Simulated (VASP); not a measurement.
# LiF (Fm-3m) in VASP: single point with PBE

Aim: the single point of LiF with PBE.

Program: VASP 6.6.1. These are calculated values, not measurements. Logs are shortened: lines on timing, memory, paths and dates and some standing lists are left out, and cuts for length are marked.

**1. The cell of the first run**

It takes space group Fm-3m (No. 225, cubic). Conventional cell: a = 4.028 Å, b = 4.028 Å, c = 4.028 Å, α = 90.00°, β = 90.00°, γ = 90.00°. Li (site symmetry m-3m) has 6 F at 2.01 Å within 2.7 Å. Within 2.7 Å of F (site symmetry m-3m) lie 6 Li at 2.01 Å.

**2. Single point, PBE**

Contents of INCAR:

```
ALGO     = Normal         # electronic algorithm
EDIFF    = 1E-6           # SCF threshold, eV
ENCUT    = 750            # plane-wave cutoff, eV
GGA      = PE             # functional
GGA_COMPAT= F            
ISIF     = 2              # what is computed and relaxed
ISMEAR   = 0              # smearing method
LASPH    = T              # aspherical terms in the spheres
LCHARG   = F              # write CHGCAR
LREAL    = F              # projectors in reciprocal space
LWAVE    = F              # write WAVECAR
NBANDS   = 12             # bands
NELM     = 120            # most SCF steps
PREC     = Accurate       # precision mode
SIGMA    = 0.01           # smearing width, eV
```

Contents of KPOINTS:

```
k-points
0
Gamma
  5 5 5
```

Contents of POSCAR:

```
LiF
1.0
    0.0000000000      2.0140000000      2.0140000000
    2.0140000000      0.0000000000      2.0140000000
    2.0140000000      2.0140000000      0.0000000000
Li F
1 1
Direct
    0.0000000000      0.0000000000      0.0000000000
    0.5000000000      0.5000000000      0.5000000000
```

Potentials or basis: VASP PAW PBE potentials, release 64 (Li_sv, F).

Launch:

```console
$ cat potpaw_PBE.64/Li_sv/POTCAR potpaw_PBE.64/F/POTCAR > POTCAR
$ mpirun -np 1 vasp_std > vasp.out
```

OUTCAR:

```text
EDIFF = 1E-6
   ENCUT = 750
   GGA = PE
   ISIF = 2
   ISMEAR = 0
   LASPH = T
   LREAL = F
   NELM = 120
   PREC = Accurate

 ion  position               nearest neighbor table
   1  0.000  0.000  0.000-   2 2.01   2 2.01   2 2.01   2 2.01   2 2.01   2 2.01
   2  0.500  0.500  0.500-   1 2.01   1 2.01   1 2.01   1 2.01   1 2.01   1 2.01

  LATTYP: Found a face centered cubic cell.
 ALAT       =     4.0280000000

  Lattice vectors:

 A1 = (   0.0000000000,   2.0140000000,   2.0140000000)
 A2 = (   2.0140000000,   0.0000000000,   2.0140000000)
 A3 = (   2.0140000000,   2.0140000000,   0.0000000000)

Analysis of symmetry for initial positions (statically):
=====================================================================
 Subroutine PRICEL returns:
 Original cell was already a primitive cell.

 Routine SETGRP: Setting up the symmetry group for a
 face centered cubic supercell.

 Subroutine GETGRP returns: Found 48 space group operations
 (whereof 48 operations were pure point group operations)
 out of a pool of 48 trial point group operations.

The static configuration has the point symmetry O_h .

Analysis of symmetry for dynamics (positions and initial velocities):
=====================================================================
 Subroutine PRICEL returns:
 Original cell was already a primitive cell.

 Routine SETGRP: Setting up the symmetry group for a
 face centered cubic supercell.

 Subroutine GETGRP returns: Found 48 space group operations
 (whereof 48 operations were pure point group operations)
 out of a pool of 48 trial point group operations.

The dynamic configuration has the point symmetry O_h .

 Subroutine INISYM returns: Found 48 space group operations
 (whereof 48 operations are pure point group operations),
 and found     1 'primitive' translations

----------------------------------------------------------------------------------------

                                     Primitive cell

  volume of cell :      16.3384

  direct lattice vectors                    reciprocal lattice vectors
     0.000000000  2.014000000  2.014000000    -0.248262165  0.248262165  0.248262165
     2.014000000  0.000000000  2.014000000     0.248262165 -0.248262165  0.248262165
     2.014000000  2.014000000  0.000000000     0.248262165  0.248262165 -0.248262165

  length of vectors
     2.848226115  2.848226115  2.848226115     0.430002683  0.430002683  0.430002683

  position of ions in fractional coordinates (direct lattice)
[... 73 lines left out ...]
   TEBEG  =    0.0;   TEEND  =   0.0 temperature during run
   PSTRESS=    0.0 pullay stress
   NELECT =      10.0000    total number of electrons
   NUPDOWN=      -1.0000    fix difference up-down
   EMIN   =  10.00;   EMAX   =-10.00  energy-range for DOS
   EFERMI =   0.00;   METHOD = LEGACY
   ISMEAR =     0;   SIGMA  =   0.01  broadening in eV -4-tet -1-fermi 0-gaus
   EFERMI_NEDOS =   21; number of points for ismear=-14 and -15
   IALGO  =     38    algorithm
   IMIX   =      4    mixing-type and parameters
     AMIX     =   0.40;   BMIX     =  1.00
     AMIX_MAG =   1.60;   BMIX_MAG =  1.00
  volume/ion in A,a.u.               =       8.17        55.13
  Fermi-wavevector in a.u.,A,eV,Ry     =   1.389970  2.626662 26.286674  1.932016
  Thomas-Fermi vector in A             =   2.513950
   LORBIT       =      0    0 simple, 1 ext, 2 COOP (PROOUT), +10 PAW based schemes
   GGA     = PE    functional components
   LHFCALC =     F    Hartree Fock is set to
   AEXX    =    0.0000 exact exchange contribution
   IVDW    =     0    specifies the selected vdW correction
   LEPSILON=     F    determine dielectric tensor
   LRPA    =     F    only Hartree local field effects (RPA)
 non-spin polarized calculation
 Gauss-broadening in eV      SIGMA  =   0.01
  energy-cutoff  :      750.00
  volume of cell :       16.34
 maximum number of plane-waves:       769
 NGX is ok and might be reduce to    28

 number of electron      10.0000002 magnetization

 Free energy of the ion-electron system (eV)
  ---------------------------------------------------
  ext. energy  EPLUGINS =         0.00000000
  ---------------------------------------------------
  free energy    TOTEN  =        -9.64238125 eV

  energy without entropy =       -9.64238125  energy(sigma->0) =       -9.64238125

 E-fermi :  -0.9650     XC(G=0):  -9.9849

 val. band max:       -1.0289320506   @ k =   0.0000   0.0000   0.0000
 cond. band min:       8.0481628095   @ k =   0.0000   0.0000   0.0000
 fundamental gap:      9.0770948602
 Fermi energy:        -0.9650476111

 k-point     1 :       0.0000    0.0000    0.0000
  band No.  band energies     occupation
      1     -41.9336      2.00000
      2     -21.0008      2.00000
      3      -1.0289      2.00000
      4      -1.0289      2.00000
      5      -1.0289      2.00000
      6       8.0482      0.00000
      7      22.9434      0.00000
      8      22.9434      0.00000
      9      22.9434      0.00000
     10      23.3012      0.00000
     11      23.3012      0.00000
     12      23.3012      0.00000
[... 121 lines left out ...]
 k-point    10 :      -0.4000    0.4000    0.2000
  band No.  band energies     occupation
      1     -41.8635      2.00000
      2     -20.3816      2.00000
      3      -3.2758      2.00000
      4      -2.6637      2.00000
      5      -1.7123      2.00000
      6      12.8520      0.00000
      7      14.3610      0.00000
      8      17.2425      0.00000
      9      18.3149      0.00000
     10      24.4381      0.00000
     11      28.5246      0.00000
     12      34.1757      0.00000

------------------------ aborting loop because EDIFF is reached ----------------------------------------

  FORCE on cell =-STRESS in cart. coord.  units (eV):
  Direction    XX          YY          ZZ          XY          YZ          ZX
  --------------------------------------------------------------------------------------
  -------------------------------------------------------------------------------------
  Total        0.1445596      0.1445596      0.1445596      0.0000000      0.0000000      0.0000000
  in kB       14.1758510     14.1758510     14.1758510      0.0000000      0.0000000      0.0000000
  external PRESSURE =      14.1758510 kB  Pullay stress =       0.0000000 kB

 VOLUME and BASIS-vectors are now :
 -----------------------------------------------------------------------------
  energy-cutoff  :      750.00
  volume of cell :       16.34
      direct lattice vectors                 reciprocal lattice vectors
     0.000000000  2.014000000  2.014000000    -0.248262165  0.248262165  0.248262165
     2.014000000  0.000000000  2.014000000     0.248262165 -0.248262165  0.248262165
     2.014000000  2.014000000  0.000000000     0.248262165  0.248262165 -0.248262165

 POSITION                                       TOTAL-FORCE (eV/Angst)
 -----------------------------------------------------------------------------------
      0.00000      0.00000      0.00000        -0.000000     -0.000000     -0.000000
      2.01400      2.01400      2.01400         0.000000      0.000000      0.000000
 -----------------------------------------------------------------------------------
    total drift:                                0.000000      0.000000      0.000000

  FREE ENERGIE OF THE ION-ELECTRON SYSTEM (eV)
  ---------------------------------------------------
  free  energy   TOTEN  =        -9.6423812522 eV

  energy  without entropy=       -9.6423812522  energy(sigma->0) =       -9.64238125
```

It took 7.9 s on 1 thread of Intel Xeon 8259CL, shared host; peak memory 0.14 GiB.

What came out:

```
Free energy            : -9.6424 eV
Pressure               : 1.4 GPa
Band gap on the k mesh : 9.08 eV
```

Levels at points of the mesh, in eV from the valence-band top:
| k point | band 3 | band 4 | band 5 | band 6 | band 7 | band 8 |
| --- | --- | --- | --- | --- | --- | --- |
| (0.00, 0.00, 0.00) | 0.00 | 0.00 | 0.00 | 9.08 | 23.97 | 23.97 |

Caveat: the k points lie up to 0.54 Å⁻¹ apart. PBE gaps usually lie below the measured ones, often by a third to a half.
